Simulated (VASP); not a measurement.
# Nd3Si2I (Immm) in VASP: relaxation of cell and atoms with PBE

Aim: the relaxation of cell and atoms of Nd3Si2I with PBE.

Program: VASP 6.6.1. These are calculated values, not measurements. Logs are shortened: lines on timing, memory, paths and dates and some standing lists are left out, and cuts for length are marked.

## 1. The cell of the first run

Symmetry: Immm, No. 71, orthorhombic system. The conventional cell has a = 5.605 Å, b = 6.597 Å, c = 9.008 Å, α = 90.00°, β = 90.00°, γ = 90.00°. Within 3.3 Å of Nd (site symmetry mmm) lie 2 Nd at 2.49 Å and 2 I at 2.80 Å and 2 Si at 3.30 Å. Nd (site symmetry mm2) has 1 Si at 2.01 Å and 1 Nd at 2.49 Å within 2.7 Å. Si (site symmetry mmm) has 2 Nd at 2.01 Å and 2 Si at 2.80 Å within 2.9 Å. Within 3.7 Å of Si (site symmetry mmm) lie 2 Si at 2.80 Å and 6 Nd at 3.30 to 3.45 Å. I (site symmetry mmm) has 10 Nd at 2.80 to 3.86 Å and 2 Si at 3.30 Å within 3.9 Å.

The cell was generated, and may not be a known phase.

## 2. Relaxation of cell and atoms, PBE

The input, INCAR:

```
PREC     = Accurate       # precision mode
ENCUT    = 500            # plane-wave cutoff, eV
EDIFF    = 1E-7           # SCF threshold, eV
ISMEAR   = 0              # smearing method
SIGMA    = 0.15           # smearing width, eV
LREAL    = F              # projectors in reciprocal space
LASPH    = T              # aspherical terms in the spheres
NELM     = 200            # most SCF steps
ALGO     = Normal         # electronic algorithm
ISIF     = 3              # what is computed and relaxed
LWAVE    = F              # write WAVECAR
LCHARG   = F              # write CHGCAR
GGA      = PE             # functional
IBRION   = 2              # ionic algorithm
NSW      = 36             # ionic steps
EDIFFG   = -0.08          # ionic threshold
GGA_COMPAT= F            
NELMIN   = 4            
LMAXMIX  = 6              # l up to which the mixer works
```

The input, KPOINTS:

```
Automatic mesh
0
Gamma
  3 3 3
```

The input, POSCAR:

```
Nd3Si2I
1.0
   -2.8026942200      3.2986076400      4.5041181500
    2.8026942200     -3.2986076400      4.5041181500
    2.8026942200      3.2986076400     -4.5041181500
Nd Si I
3 2 1
Direct
    0.0000000000      0.5000000000      0.5000000000
    0.7235543000      0.2235543000      0.5000000000
    0.2764457000      0.7764457000      0.5000000000
    0.5000000000      0.0000000000      0.5000000000
    0.5000000000      0.5000000000      0.0000000000
    0.0000000000      0.0000000000      0.0000000000
```

Potentials or basis: VASP PAW PBE potentials, release 64 (Nd_3, Si, I), 4f in core.

Command:

```sh
cat potpaw_PBE.64/Nd_3/POTCAR potpaw_PBE.64/Si/POTCAR potpaw_PBE.64/I/POTCAR > POTCAR
mpirun -np 1 vasp_std > vasp.out
```

OUTCAR:

```text
PREC = Accurate
   ENCUT = 500
   EDIFF = 1E-7
   ISMEAR = 0
   LREAL = F
   LASPH = T
   NELM = 200
   ISIF = 3
   GGA = PE
   IBRION = 2
   NSW = 36
   EDIFFG = -0.08
   NELMIN = 4

 ion  position               nearest neighbor table
   1  0.000  0.500  0.500-   2 2.49   3 2.49   6 2.80   6 2.80   5 3.30   5 3.30
   2  0.724  0.224  0.500-   4 2.01   1 2.49   5 3.45   5 3.45
   3  0.276  0.776  0.500-   4 2.01   1 2.49   5 3.45   5 3.45
   4  0.500  0.000  0.500-   2 2.01   3 2.01   5 2.80   5 2.80   6 3.30   6 3.30
   5  0.500  0.500  0.000-   4 2.80   4 2.80   1 3.30   1 3.30   2 3.45   3 3.45   3 3.45   2 3.45

   6  0.000  0.000  0.000-   1 2.80   1 2.80   4 3.30   4 3.30

  LATTYP: Found a body centered orthorhombic cell.
 ALAT       =     5.6053884400
 B/A-ratio  =     1.1769416786
 C/A-ratio  =     1.6070672704

  Lattice vectors:

 A1 = (  -2.8026942200,   3.2986076400,   4.5041181500)
 A2 = (   2.8026942200,  -3.2986076400,   4.5041181500)
 A3 = (   2.8026942200,   3.2986076400,  -4.5041181500)

Analysis of symmetry for initial positions (statically):
=====================================================================
 Subroutine PRICEL returns:
 Original cell was already a primitive cell.

 Routine SETGRP: Setting up the symmetry group for a
 body centered orthorhombic supercell.

 Subroutine GETGRP returns: Found  8 space group operations
 (whereof  8 operations were pure point group operations)
 out of a pool of  8 trial point group operations.

The static configuration has the point symmetry D_2h.

Analysis of symmetry for dynamics (positions and initial velocities):
=====================================================================
 Subroutine PRICEL returns:
 Original cell was already a primitive cell.

 Routine SETGRP: Setting up the symmetry group for a
 body centered orthorhombic supercell.

 Subroutine GETGRP returns: Found  8 space group operations
 (whereof  8 operations were pure point group operations)
 out of a pool of  8 trial point group operations.

The dynamic configuration has the point symmetry D_2h.

 Subroutine INISYM returns: Found  8 space group operations
 (whereof  8 operations are pure point group operations),
 and found     1 'primitive' translations

----------------------------------------------------------------------------------------

                                     Primitive cell

  volume of cell :     166.5621

  direct lattice vectors                    reciprocal lattice vectors
    -2.802694220  3.298607640  4.504118150     0.000000000  0.151579107  0.111009521
     2.802694220 -3.298607640  4.504118150     0.178399768  0.000000000  0.111009521
     2.802694220  3.298607640 -4.504118150     0.178399768  0.151579107  0.000000000

  length of vectors
     6.246838205  6.246838205  6.246838205     0.187881184  0.210118041  0.234099772

  position of ions in fractional coordinates (direct lattice)
     0.000000000  0.500000000  0.500000000
     0.723554300  0.223554300  0.500000000
     0.276445700  0.776445700  0.500000000
     0.500000000  0.000000000  0.500000000
     0.500000000  0.500000000  0.000000000
     0.000000000  0.000000000  0.000000000

  ion indices of the primitive-cell ions
   primitive index   ion index
                 1           1
                 2           2
                 3           3
                 4           4
                 5           5
                 6           6

----------------------------------------------------------------------------------------

 KPOINTS: Automatic mesh

Automatic generation of k-mesh.
 Grid dimensions read from file:
 generate k-points for:    3    3    3

 Generating k-lattice:

  Cartesian coordinates                     Fractional coordinates (reciprocal lattice)
     0.000000000  0.050526369  0.037003174     0.333333333  0.000000000  0.000000000
     0.059466589  0.000000000  0.037003174     0.000000000  0.333333333  0.000000000
     0.059466589  0.050526369  0.000000000     0.000000000  0.000000000  0.333333333

  Length of vectors
     0.062627061  0.070039347  0.078033257

  Shift w.r.t. Gamma in fractional coordinates (k-lattice)
     0.000000000  0.000000000  0.000000000

 Subroutine IBZKPT returns following result:
 ===========================================

 Found      8 irreducible k-points:

 Following reciprocal coordinates:
            Coordinates               Weight
  0.000000  0.000000  0.000000      1.000000
  0.333333 -0.000000  0.000000      4.000000
  0.000000  0.333333  0.000000      4.000000
  0.333333  0.333333  0.000000      8.000000
 -0.333333  0.333333 -0.000000      4.000000
 -0.333333  0.333333  0.333333      2.000000
  0.333333 -0.333333  0.333333      2.000000
 -0.333333 -0.333333  0.333333      2.000000
   k-points           NKPTS =      8   k-points in BZ     NKDIM =      8   number of bands    NBANDS=     28
   number of dos      NEDOS =    301   number of ions     NIONS =      6
   total plane-waves  NPLWV = 110592
   dimension x,y,z NGX =    48 NGY =   48 NGZ =   48
   dimension x,y,z NGXF=    96 NGYF=   96 NGZF=   96
   ions per type =               3   2   1
   NGX,Y,Z   is equivalent  to a cutoff of  12.77, 12.77, 12.77 a.u.
   NGXF,Y,Z  is equivalent  to a cutoff of  25.55, 25.55, 25.55 a.u.
 SYSTEM =  unknown system
   PREC   = accura    normal or accurate (medium, high low for compatibility)
   ISTART =      0    job   : 0-new  1-cont  2-samecut
   ICHARG =      2    charge: 1-file 2-atom 10-const
   ISPIN  =      1    spin polarized calculation?
   LNONCOLLINEAR =      F non collinear calculations
   LSORBIT =      F    spin-orbit coupling
   LASPH  =      T    aspherical Exc in radial PAW
   ENCUT  =  500.0 eV  36.75 Ry    6.06 a.u.  11.39 11.39 11.39*2*pi/ulx,y,z
   NELM   =    200;   NELMIN=  4; NELMDL= -5     # of ELM steps
   EDIFF  = 0.1E-06   stopping-criterion for ELM
   LREAL  =      F    real-space projection
   EDIFFG = -.8E-01   stopping-criterion for IOM
   NSW    =     36    number of steps for IOM
   IBRION =      2    ionic relax: 0-MD 1-quasi-New 2-CG
   NFREE  =      1    steps in history (QN), initial steepest desc. (CG)
   ISIF   =      3    stress and relaxation
   ISYM   =      2    0-nonsym 1-usesym 2-fastsym
   POTIM  = 0.5000    time-step for ionic-motion
   TEBEG  =    0.0;   TEEND  =   0.0 temperature during run
   PSTRESS=    0.0 pullay stress
   NELECT =      48.0000    total number of electrons
   NUPDOWN=      -1.0000    fix difference up-down
   EMIN   =  10.00;   EMAX   =-10.00  energy-range for DOS
   EFERMI =   0.00;   METHOD = LEGACY
   ISMEAR =     0;   SIGMA  =   0.15  broadening in eV -4-tet -1-fermi 0-gaus
   EFERMI_NEDOS =   21; number of points for ismear=-14 and -15
   IALGO  =     38    algorithm
   IMIX   =      4    mixing-type and parameters
     AMIX     =   0.40;   BMIX     =  1.00
     AMIX_MAG =   1.60;   BMIX_MAG =  1.00
  volume/ion in A,a.u.               =      27.76       187.34
  Fermi-wavevector in a.u.,A,eV,Ry     =   1.081342  2.043441 15.909309  1.169301
  Thomas-Fermi vector in A             =   2.217356
   LORBIT       =      0    0 simple, 1 ext, 2 COOP (PROOUT), +10 PAW based schemes
   GGA     = PE    functional components
   LHFCALC =     F    Hartree Fock is set to
   AEXX    =    0.0000 exact exchange contribution
   IVDW    =     0    specifies the selected vdW correction
   LEPSILON=     F    determine dielectric tensor
   LRPA    =     F    only Hartree local field effects (RPA)
 conjugate gradient relaxation of ions
 non-spin polarized calculation
 Gauss-broadening in eV      SIGMA  =   0.15
  energy-cutoff  :      500.00
  volume of cell :      166.56
 maximum number of plane-waves:      4247
 NGX is ok and might be reduce to    48
   NGX = 23   NGY = 23   NGZ = 23

--------------------------------------- Ionic step        1  -------------------------------------------

 number of electron      48.0000000 magnetization

 Free energy of the ion-electron system (eV)
  ---------------------------------------------------
  ext. energy  EPLUGINS =         0.00000000
  ---------------------------------------------------
  free energy    TOTEN  =       -14.00056469 eV

  energy without entropy =      -13.95632895  energy(sigma->0) =      -13.97844682

 E-fermi :   4.9558     XC(G=0):  -9.6109

 val. band max:        4.9395963364   @ k =  -0.3333   0.3333  -0.0000
 cond. band min:       5.0008980674   @ k =  -0.3333   0.3333   0.3333
 fundamental gap:      0.0613017311
 Fermi energy:         4.9557765094

 k-point     1 :       0.0000    0.0000    0.0000
  band No.  band energies     occupation
      1     -33.5050      2.00000
      2     -33.1367      2.00000
      3     -32.1009      2.00000
      4     -17.3501      2.00000
      5     -15.8027      2.00000
      6     -14.6004      2.00000
[... 350 lines left out ...]
  FREE ENERGIE OF THE ION-ELECTRON SYSTEM (eV)
  ---------------------------------------------------
  free  energy   TOTEN  =       -20.7908307221 eV

  energy  without entropy=      -20.6484397028  energy(sigma->0) =      -20.71963521

[... ionic steps 4 to 19 ...]

--------------------------------------- Ionic step       20  -------------------------------------------

 number of electron      47.9999999 magnetization

------------------------ aborting loop because EDIFF is reached ----------------------------------------

  FORCE on cell =-STRESS in cart. coord.  units (eV):
  Direction    XX          YY          ZZ          XY          YZ          ZX
  --------------------------------------------------------------------------------------
  -------------------------------------------------------------------------------------
  Total       -0.2439708     -0.4846400      0.3928917      0.0000000      0.0000000      0.0000000
  in kB       -1.8700645     -3.7148223      3.0115605      0.0000000      0.0000000      0.0000000
  external PRESSURE =      -0.8577754 kB  Pullay stress =       0.0000000 kB
[... 65 lines left out ...]
  energy  without entropy=      -24.1381198100  energy(sigma->0) =      -24.18052730

--------------------------------------- Ionic step       22  -------------------------------------------

 number of electron      47.9999999 magnetization

 Free energy of the ion-electron system (eV)
  ---------------------------------------------------
  ext. energy  EPLUGINS =         0.00000000
  ---------------------------------------------------
  free energy    TOTEN  =       -24.22676340 eV

  energy without entropy =      -24.14354378  energy(sigma->0) =      -24.18515359

 E-fermi :   3.8336     XC(G=0):  -8.8699

 val. band max:        3.8257506031   @ k =  -0.3333   0.3333   0.3333
 cond. band min:       3.8373244990   @ k =   0.3333   0.3333   0.0000
 fundamental gap:      0.0115738959
 Fermi energy:         3.8335913043

 k-point     1 :       0.0000    0.0000    0.0000
  band No.  band energies     occupation
      1     -34.9838      2.00000
      2     -34.9668      2.00000
      3     -34.1094      2.00000
      4     -16.1754      2.00000
      5     -16.1600      2.00000
      6     -16.1250      2.00000
[... 270 lines left out ...]
  FREE ENERGIE OF THE ION-ELECTRON SYSTEM (eV)
  ---------------------------------------------------
  free  energy   TOTEN  =       -24.2267634027 eV

  energy  without entropy=      -24.1435437793  energy(sigma->0) =      -24.18515359

 reached required accuracy - stopping structural energy minimisation
```

Run time: 10 min. Hardware: 1 thread of AMD EPYC 9R45 (Zen 5), shared host; peak memory 0.33 GiB.

What came out:

```yaml
Free_energy: -24.2268 eV
Relaxed_volume: 34.82 Å³/atom
Relaxed_cell: a = 7.491 Å, b = 7.491 Å, c = 7.491 Å, α = 134.08°, β = 135.36°, γ = 65.97°
Space_group_after_relaxing_to_0.1_Å: Immm (No. 71)
Energy_gained_by_relaxing: 1704.4 meV/atom
Ionic_steps: 22
Pressure_after_relaxing: 0.0 GPa
Largest_force_after_relaxing: 0.047 eV/Å
Band_gap_on_the_k_mesh: zero (bands 24 and 25 overlap by 0.33 eV)
```

Forces on the atoms (eV/Å):
```
Nd   0.000  0.000  0.000
Nd   0.000  0.000 -0.047
Nd   0.000  0.000  0.047
Si   0.000  0.000  0.000
Si   0.000  0.000  0.000
I    0.000  0.000  0.000
```

Step by step:
| step | energy change (eV) | largest force (eV/Å) | pressure (GPa) | volume (Å³) |
| --- | --- | --- | --- | --- |
| 1 | 0.0000 | 9.1782 | 28.85 | 166.56 |
| 2 | -6.5165 | 0.7377 | -3.78 | 290.52 |
| 3 | -6.7903 | 0.9256 | -3.78 | 280.96 |
| 4 | -7.0748 | 1.1394 | -3.76 | 271.79 |
| 5 | -8.6906 | 2.2987 | -1.44 | 218.56 |
| 6 | -8.1712 | 1.4179 | 5.52 | 193.66 |
| 7 | -8.6951 | 2.2683 | -1.01 | 215.13 |
| 8 | -8.7337 | 2.0396 | 0.20 | 208.23 |
| 9 | -8.7313 | 2.1185 | -0.29 | 210.54 |
| 10 | -8.7338 | 2.0875 | -0.11 | 209.65 |
| 11 | -9.4032 | 1.5451 | -1.00 | 210.20 |
| 12 | -9.9056 | 0.6518 | -1.19 | 209.87 |
| 13 | -8.9806 | 0.6885 | 3.18 | 205.45 |
| 14 | -9.9730 | 0.3104 | -0.96 | 209.52 |
| 15 | -9.9804 | 0.2113 | -0.83 | 209.33 |
| 16 | -10.1539 | 0.3636 | 0.70 | 202.88 |
| 17 | -10.1541 | 0.3596 | 0.65 | 203.04 |
| 18 | -10.2125 | 0.2851 | 0.24 | 206.51 |
| 19 | -10.2128 | 0.2801 | 0.22 | 206.77 |
| 20 | -10.2224 | 0.0845 | -0.09 | 209.02 |
| 21 | -10.2224 | 0.0894 | -0.08 | 208.97 |
| 22 | -10.2262 | 0.0473 | 0.02 | 208.95 |

Final structure:
```cif
data_structure
_symmetry_space_group_name_H-M 'P 1'
_symmetry_Int_Tables_number 1
_cell_length_a 7.4911
_cell_length_b 7.4911
_cell_length_c 7.4911
_cell_angle_alpha 134.080
_cell_angle_beta 135.363
_cell_angle_gamma 65.969
_cell_volume 208.95
loop_
_atom_site_label
_atom_site_type_symbol
_atom_site_fract_x
_atom_site_fract_y
_atom_site_fract_z
_atom_site_occupancy
Nd1 Nd 0.00000 0.50000 0.50000 1
Nd2 Nd 0.72198 0.22198 0.50000 1
Nd3 Nd 0.27802 0.77802 0.50000 1
Si1 Si 0.50000 0.00000 0.50000 1
Si2 Si 0.50000 0.50000 0.00000 1
I1 I 0.00000 0.00000 0.00000 1
```

Caveat: the k points lie up to 0.40 Å⁻¹ apart in the final cell; the volume moved by over 15 % at a fixed basis, so the end points are rough; spin-orbit coupling is left out, which moves the levels of the heavy elements; the 4f electrons are frozen in the core, so they carry no moment and show no levels; the run has no spin polarisation; the relaxation stopped at a loose force limit of 0.08 eV/Å, so its end isn't a converged minimum.
